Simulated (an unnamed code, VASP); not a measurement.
One calculation of BaTiO3, two programs

```
CELL_PARAMETERS angstrom
3.99514 0.00000 0.00000
0.00000 2.84248 2.77681
0.00000 -2.84248 2.77681
ATOMIC_POSITIONS crystal
Ba 0.00000 0.00441 0.00441
Ti 0.50000 0.51358 0.51358
O 0.00000 0.49471 0.49471
O 0.50000 0.49543 0.98809
O 0.50000 0.98809 0.49543
```

Change from the starting cell: strain +0.000 along x and y, -0.025 along z, atoms carried along.

Alike in both runs: task single point; functional r2SCAN; k mesh 6 × 6 × 6; occupations gaussian, width 0.05 eV; no spin polarisation; Hubbard terms Ti d U = 4.0 eV.

```csv
,VASP,unnamed code
version,VASP 6.6.1,unnamed code
potentials or method,"VASP PAW PBE potentials, release 64 (Ba_sv, Ti_sv, O)","scalar-relativistic, plane waves, PAW"
plane-wave cutoff (eV),520,500
valence electrons in the cell,40,40
```

VASP gave:

| Property | Result |
| --- | --- |
| gap on the k mesh at the Fermi level (eV) | 2.87 |
| least direct gap on the mesh (eV) | 3.13 |
| pressure (GPa) | 8.9 |
| traceless stress, the component that is largest in VASP (GPa) | 4.33 |
| rms of the force components (eV/Å) | 0.303 |

Question: Estimate the unnamed code's values.

Answer: gap on the k mesh at the Fermi level (eV): 2.90; least direct gap on the mesh (eV): 3.12; pressure (GPa): 4.7; traceless stress, the component that is largest in VASP (GPa): 4.18; rms of the force components (eV/Å): 0.099.

VASP's potentials were made for PBE, not for r2SCAN. The programs project onto different local orbitals, so the same U acts differently, and such runs can settle in different states. Atom by atom the forces differ by 0.204 eV/Å (rms over components).

Neither program's run includes spin-orbit coupling.

Run times:

|  | VASP | unnamed code |
| --- | --- | --- |
| wall time | not given | 5.8 s |
| run on | 1 core | 2 threads |
| processor | AMD EPYC 7R13 (Zen 3) | AMD EPYC 9R45 (Zen 5) |
| launch command | `mpirun -np 1 vasp_std > vasp.out` | `dft run input.yaml --threads 2 --pin off --max-ram 5120MiB --backend cpu --events-out ev --progress --plain --runs-dir out` |

Each run was timed once on a host shared with other jobs, which can slow it. A time includes anything else that the run computed. The unnamed code was a development build. These times show the scale of the cost.
